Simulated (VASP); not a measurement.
# Si (P6_3/mmc) in VASP: further runs

The runs below take Si through single point, with LDA.

Everything below comes from runs of VASP 6.6.1. Logs are shortened: lines on timing, memory, paths and dates and some standing lists are left out, and cuts for length are marked.

### 1 The cell of the first run

It takes space group P6_3/mmc (No. 194, hexagonal). The conventional cell has a = 3.831 Å, b = 3.831 Å, c = 6.417 Å, α = 90.00°, β = 90.00°, γ = 120.00°. Si (site symmetry 3m) has 4 Si at 2.36 to 2.40 Å within 3.1 Å.

This isn't the form of Si at room conditions, which is diamond.

### 2 Single point, LDA

File INCAR:

```
PREC     = Accurate       # precision mode
ENCUT    = 500            # plane-wave cutoff, eV
EDIFF    = 1E-6           # SCF threshold, eV
ISMEAR   = 1              # smearing method
SIGMA    = 0.15           # smearing width, eV
LREAL    = False          # projectors in reciprocal space
LASPH    = True           # aspherical terms in the spheres
NELM     = 120            # most SCF steps
ALGO     = Normal         # electronic algorithm
ISIF     = 2              # what is computed and relaxed
LWAVE    = False          # write WAVECAR
LCHARG   = True           # write CHGCAR
GGA      = CA             # functional
LELF     = True           # ELF
LVHAR    = True         
NBANDS   = 16             # bands
GGA_COMPAT= False
```

File KPOINTS:

```
Automatic mesh
0
Gamma
  10 10 6
```

File POSCAR:

```
Si
1.0
    3.8313170000      0.0000000000      0.0000000000
   -1.9156590000      3.3180180000      0.0000000000
    0.0000000000      0.0000000000      6.4170569600
Si
4
Direct
    0.3333333333      0.6666666667      0.0630090000
    0.6666666667      0.3333333333      0.5630100000
    0.3333333333      0.6666666667      0.4369910000
    0.6666666667      0.3333333333      0.9369900000
```

Potentials or basis: VASP PAW LDA potentials, release 64 (Si).

Started as:

```sh
$ cat potpaw_LDA.64/Si/POTCAR > POTCAR
$ mpirun -np 1 vasp_std > vasp.out
```

OUTCAR:

```text
PREC = Accurate
   ENCUT = 500
   EDIFF = 1E-6
   ISMEAR = 1
   LREAL = False
   LASPH = True
   NELM = 120
   ISIF = 2
   GGA = CA

 ion  position               nearest neighbor table
   1  0.333  0.667  0.063-   4 2.36   4 2.36   4 2.36   3 2.40
   2  0.667  0.333  0.563-   3 2.36   3 2.36   3 2.36   4 2.40
   3  0.333  0.667  0.437-   2 2.36   2 2.36   2 2.36   1 2.40
   4  0.667  0.333  0.937-   1 2.36   1 2.36   1 2.36   2 2.40

  LATTYP: Found a hexagonal cell.
 ALAT       =     3.8313170000
 C/A-ratio  =     1.6748958543

  Lattice vectors:

 A1 = (   3.8313170000,   0.0000000000,   0.0000000000)
 A2 = (  -1.9156590000,   3.3180180000,   0.0000000000)
 A3 = (   0.0000000000,   0.0000000000,   6.4170569600)

Analysis of symmetry for initial positions (statically):
=====================================================================
 Subroutine PRICEL returns:
 Original cell was already a primitive cell.

 Routine SETGRP: Setting up the symmetry group for a
 hexagonal supercell.

 Subroutine GETGRP returns: Found 24 space group operations
 (whereof 12 operations were pure point group operations)
 out of a pool of 24 trial point group operations.

The static configuration has the point symmetry D_3d.
 The point group associated with its full space group is D_6h.

Analysis of symmetry for dynamics (positions and initial velocities):
=====================================================================
 Subroutine PRICEL returns:
 Original cell was already a primitive cell.

 Routine SETGRP: Setting up the symmetry group for a
 hexagonal supercell.

 Subroutine GETGRP returns: Found 24 space group operations
 (whereof 12 operations were pure point group operations)
 out of a pool of 24 trial point group operations.

The dynamic configuration has the point symmetry D_3d.
 The point group associated with its full space group is D_6h.

 Subroutine INISYM returns: Found 24 space group operations
 (whereof 12 operations are pure point group operations),
 and found     1 'primitive' translations

----------------------------------------------------------------------------------------

                                     Primitive cell

  volume of cell :      81.5761

  direct lattice vectors                    reciprocal lattice vectors
     3.831317000  0.000000000  0.000000000     0.261006855  0.150692411  0.000000000
    -1.915659000  3.318018000  0.000000000     0.000000000  0.301384742  0.000000000
     0.000000000  0.000000000  6.417056960     0.000000000  0.000000000  0.155834677

  length of vectors
     3.831317000  3.831317378  6.417056960     0.301384772  0.301384742  0.155834677

  position of ions in fractional coordinates (direct lattice)
     0.333333333  0.666666667  0.063009000
     0.666666667  0.333333333  0.563010000
     0.333333333  0.666666667  0.436991000
     0.666666667  0.333333333  0.936990000

  ion indices of the primitive-cell ions
   primitive index   ion index
                 1           1
                 2           2
                 3           3
                 4           4

----------------------------------------------------------------------------------------

 KPOINTS: Automatic mesh

Automatic generation of k-mesh.
 Grid dimensions read from file:
 generate k-points for:   10   10    6

 Generating k-lattice:

  Cartesian coordinates                     Fractional coordinates (reciprocal lattice)
     0.026100685  0.015069241  0.000000000     0.100000000  0.000000000  0.000000000
     0.000000000  0.030138474  0.000000000     0.000000000  0.100000000  0.000000000
     0.000000000  0.000000000  0.025972446     0.000000000  0.000000000  0.166666667

  Length of vectors
     0.030138477  0.030138474  0.025972446

  Shift w.r.t. Gamma in fractional coordinates (k-lattice)
     0.000000000  0.000000000  0.000000000

 Subroutine IBZKPT returns following result:
 ===========================================

 Found     56 irreducible k-points:

 Following reciprocal coordinates:
            Coordinates               Weight
  0.000000  0.000000  0.000000      1.000000
  0.100000  0.000000  0.000000      6.000000
  0.200000  0.000000  0.000000      6.000000
  0.300000 -0.000000  0.000000      6.000000
  0.400000  0.000000  0.000000      6.000000
  0.500000 -0.000000  0.000000      3.000000
[... 16 lines left out ...]
  0.300000  0.100000  0.166667     24.000000
  0.400000  0.100000  0.166667     24.000000
 [... further k-points ...]
   k-points           NKPTS =     56   k-points in BZ     NKDIM =     56   number of bands    NBANDS=     16
   number of dos      NEDOS =    301   number of ions     NIONS =      4
   total plane-waves  NPLWV =  37632
   dimension x,y,z NGX =    28 NGY =   28 NGZ =   48
   dimension x,y,z NGXF=    56 NGYF=   56 NGZF=   96
   ions per type =               4
   NGX,Y,Z   is equivalent  to a cutoff of  12.15, 12.15, 12.44 a.u.
   NGXF,Y,Z  is equivalent  to a cutoff of  24.30, 24.30, 24.87 a.u.
 SYSTEM =  unknown system
   PREC   = accura    normal or accurate (medium, high low for compatibility)
   ISTART =      0    job   : 0-new  1-cont  2-samecut
   ICHARG =      2    charge: 1-file 2-atom 10-const
   ISPIN  =      1    spin polarized calculation?
   LNONCOLLINEAR =      F non collinear calculations
   LSORBIT =      F    spin-orbit coupling
   LASPH  =      T    aspherical Exc in radial PAW
   ENCUT  =  500.0 eV  36.75 Ry    6.06 a.u.   6.99  6.99 11.70*2*pi/ulx,y,z
   NELM   =    120;   NELMIN=  2; NELMDL= -5     # of ELM steps
   EDIFF  = 0.1E-05   stopping-criterion for ELM
   LREAL  =      F    real-space projection
   EDIFFG = 0.1E-04   stopping-criterion for IOM
   NSW    =      0    number of steps for IOM
   IBRION =     -1    ionic relax: 0-MD 1-quasi-New 2-CG
   NFREE  =      0    steps in history (QN), initial steepest desc. (CG)
   ISIF   =      2    stress and relaxation
   ISYM   =      2    0-nonsym 1-usesym 2-fastsym
   POTIM  = 0.5000    time-step for ionic-motion
   TEBEG  =    0.0;   TEEND  =   0.0 temperature during run
   PSTRESS=    0.0 pullay stress
   NELECT =      16.0000    total number of electrons
   NUPDOWN=      -1.0000    fix difference up-down
   EMIN   =  10.00;   EMAX   =-10.00  energy-range for DOS
   EFERMI =   0.00;   METHOD = LEGACY
   ISMEAR =     1;   SIGMA  =   0.15  broadening in eV -4-tet -1-fermi 0-gaus
   EFERMI_NEDOS =   21; number of points for ismear=-14 and -15
   IALGO  =     38    algorithm
   IMIX   =      4    mixing-type and parameters
     AMIX     =   0.40;   BMIX     =  1.00
     AMIX_MAG =   1.60;   BMIX_MAG =  1.00
  volume/ion in A,a.u.               =      20.39       137.63
  Fermi-wavevector in a.u.,A,eV,Ry     =   0.951175  1.797461 12.309661  0.904735
  Thomas-Fermi vector in A             =   2.079621
   LORBIT       =      0    0 simple, 1 ext, 2 COOP (PROOUT), +10 PAW based schemes
   GGA     = CA    functional components
   LHFCALC =     F    Hartree Fock is set to
   AEXX    =    0.0000 exact exchange contribution
   IVDW    =     0    specifies the selected vdW correction
   LEPSILON=     F    determine dielectric tensor
   LRPA    =     F    only Hartree local field effects (RPA)
 non-spin polarized calculation
 Methfessel and Paxton  Order N= 1 SIGMA  =   0.15
  energy-cutoff  :      500.00
  volume of cell :       81.58
 maximum number of plane-waves:      2086
 NGX is ok and might be reduce to    28

 number of electron      16.0000001 magnetization

 Free energy of the ion-electron system (eV)
  ---------------------------------------------------
  ext. energy  EPLUGINS =         0.00000000
  ---------------------------------------------------
  free energy    TOTEN  =       -23.76546412 eV

  energy without entropy =      -23.76632469  energy(sigma->0) =      -23.76575098

 E-fermi :   6.1908     XC(G=0):  -9.5332

 val. band max:        5.8279617994   @ k =   0.0000   0.0000   0.0000
 cond. band min:       6.2231587861   @ k =   0.5000  -0.0000   0.0000
 fundamental gap:      0.3951969867
 Fermi energy:         6.1907583651

 k-point     1 :       0.0000    0.0000    0.0000
  band No.  band energies     occupation
      1      -6.2638      2.00000
      2      -4.0945      2.00000
      3      -1.3180      2.00000
      4       4.4031      2.00000
      5       4.4031      2.00000
      6       5.4646      2.00000
[... 8 lines left out ...]
     15       9.9448      0.00000
     16      11.8211      0.00000

 k-point     2 :       0.1000    0.0000    0.0000
  band No.  band energies     occupation
      1      -6.1473      2.00000
      2      -3.9759      2.00000
      3      -1.2544      2.00000
      4       3.4717      2.00000
      5       4.1658      2.00000
      6       4.9630      2.00000
[... 8 lines left out ...]
     15      10.3832      0.00000
     16      11.0997      0.00000

 k-point     3 :       0.2000    0.0000    0.0000
  band No.  band energies     occupation
      1      -5.8023      2.00000
      2      -3.6238      2.00000
      3      -1.1250      2.00000
      4       2.0514      2.00000
      5       3.4243      2.00000
      6       3.6898      2.00000
[... 8 lines left out ...]
     15      11.4920      0.00000
     16      11.6101      0.00000

 k-point     4 :       0.3000   -0.0000    0.0000
  band No.  band energies     occupation
      1      -5.2470      2.00000
      2      -3.0536      2.00000
      3      -1.2405      2.00000
      4       1.0885      2.00000
      5       1.8843      2.00000
      6       3.2511      2.00000
[... 8 lines left out ...]
     15      12.4674      0.00000
     16      12.4870      0.00000
[... 324 lines left out ...]
 k-point    22 :       0.2000    0.1000    0.1667
  band No.  band energies     occupation
      1      -5.3790      2.00000
      2      -3.5941      2.00000
      3      -0.7197      2.00000
      4       1.6125      2.00000
      5       2.2137      2.00000
      6       3.0305      2.00000
[... 8 lines left out ...]
     15      11.1583      0.00000
     16      11.8338      0.00000

 k-point    23 :       0.3000    0.1000    0.1667
  band No.  band energies     occupation
      1      -4.7399      2.00000
      2      -2.9721      2.00000
      3      -1.2636      2.00000
      4       0.8721      2.00000
      5       1.3305      2.00000
      6       2.5827      2.00000
[... 8 lines left out ...]
     15      11.8957      0.00000
     16      12.8159      0.00000

 k-point    24 :       0.4000    0.1000    0.1667
  band No.  band energies     occupation
      1      -4.0565      2.00000
      2      -2.5440      2.00000
      3      -1.8238      2.00000
      4      -0.2055      2.00000
      5       1.5297      2.00000
      6       2.4645      2.00000
[... 8 lines left out ...]
     15      13.4452      0.00000
     16      13.7587      0.00000

 [... further k-points ...]

------------------------ aborting loop because EDIFF is reached ----------------------------------------

  FORCE on cell =-STRESS in cart. coord.  units (eV):
  Direction    XX          YY          ZZ          XY          YZ          ZX
  --------------------------------------------------------------------------------------
  -------------------------------------------------------------------------------------
  Total       -1.1454626     -1.1454627     -2.4863276      0.0000002     -0.0000000      0.0000000
  in kB      -22.4972166    -22.4972186    -48.8321924      0.0000034     -0.0000000      0.0000000
  external PRESSURE =     -31.2755425 kB  Pullay stress =       0.0000000 kB

 VOLUME and BASIS-vectors are now :
 -----------------------------------------------------------------------------
  energy-cutoff  :      500.00
  volume of cell :       81.58
      direct lattice vectors                 reciprocal lattice vectors
     3.831317000  0.000000000  0.000000000     0.261006855  0.150692411  0.000000000
    -1.915659000  3.318018000  0.000000000     0.000000000  0.301384742  0.000000000
     0.000000000  0.000000000  6.417056960     0.000000000  0.000000000  0.155834677

 POSITION                                       TOTAL-FORCE (eV/Angst)
 -----------------------------------------------------------------------------------
     -0.00000      2.21201      0.40433         0.000000      0.000000      0.098453
      1.91566      1.10601      3.61287        -0.000000      0.000000      0.098453
     -0.00000      2.21201      2.80420         0.000000     -0.000000     -0.098453
      1.91566      1.10601      6.01272        -0.000000      0.000000     -0.098453
 -----------------------------------------------------------------------------------
    total drift:                               -0.000000      0.000000     -0.000390

  FREE ENERGIE OF THE ION-ELECTRON SYSTEM (eV)
  ---------------------------------------------------
  free  energy   TOTEN  =       -23.7654641172 eV

  energy  without entropy=      -23.7663246931  energy(sigma->0) =      -23.76575098
```

Run time: 46 s. Hardware: 1 thread of Intel Xeon 8481C, shared host; peak memory 0.18 GiB.

What came out:

| Property | Result |
| --- | --- |
| Free energy | -23.7655 eV |
| Pressure | -3.1 GPa |
| Largest force | 0.098 eV/Å |
| Band gap on the k mesh | 0.40 eV (least direct gap 1.03 eV) |

Forces in eV/Å, atoms in the order of the input:
```
Si   0.000  0.000  0.098
Si   0.000  0.000  0.098
Si   0.000  0.000 -0.098
Si   0.000  0.000 -0.098
```

Stress tensor (GPa, compression positive):
```
-2.25  0.00  0.00
 0.00 -2.25  0.00
 0.00  0.00 -4.88
```

Caveat: the cell stands under tension.

### 3 Single point, LDA

This run uses another cell than the first one, of 19.86 Å³/atom.

File INCAR:

```
ALGO = Normal
EDIFF = 1E-6
ENCUT = 500
GGA = CA
GGA_COMPAT = F
ISIF = 2
ISMEAR = 1
LASPH = T
LCHARG = T
LELF = T
LREAL = F
LVHAR = T
LWAVE = F
NBANDS = 16
NELM = 120
PREC = Accurate
SIGMA = 0.15
```

File KPOINTS:

```
k-points
0
Gamma
  10 10 6
```

POSCAR, as its differences from that of step 2:

```diff
@@ -4,3 +4,3 @@
    -1.9156590000      3.3180180000      0.0000000000
-    0.0000000000      0.0000000000      6.4170569600
+    0.0000000000      0.0000000000      6.2481870400
 Si
```

Potentials or basis: VASP PAW LDA potentials, release 64 (Si).

Started as:

```sh
$ cat potpaw_LDA.64/Si/POTCAR > POTCAR
$ mpirun -np 1 vasp_std > vasp.out
```

Run time: 43 s. Hardware: 1 thread of Intel Xeon 8481C, shared host; peak memory 0.18 GiB.

It converged, with:

```
Free energy            : -23.7903 eV
Pressure               : -0.7 GPa
Largest force          : 0.157 eV/Å
Band gap on the k mesh : 0.22 eV (least direct gap 0.81 eV)
```

Forces on the atoms (eV/Å):
```
Si   0.000  0.000 -0.157
Si   0.000  0.000 -0.157
Si   0.000  0.000  0.157
Si   0.000  0.000  0.157
```

Stress tensor (GPa, compression positive):
```
-1.82  0.00  0.00
 0.00 -1.82  0.00
 0.00  0.00  1.41
```

Levels at points of the mesh, in eV from the valence-band top:
```
           k point  band 5  band 6  band 7  band 8  band 9  band 10  band 11  band 12
(0.00, 0.00, 0.00)   -1.61   -0.34    0.00    0.00    0.81     1.87     1.87     2.54
(0.50, 0.00, 0.00)   -4.77   -3.15   -3.09   -1.43    0.22     2.29     2.91     2.99
(0.00, 0.00, 0.50)   -0.99   -0.99   -0.99   -0.99    1.64     1.64     2.89     2.89
(0.50, 0.00, 0.50)   -2.48   -2.48   -2.45   -2.45    0.81     0.81     1.62     1.62
```

A k mesh can miss the band edges.
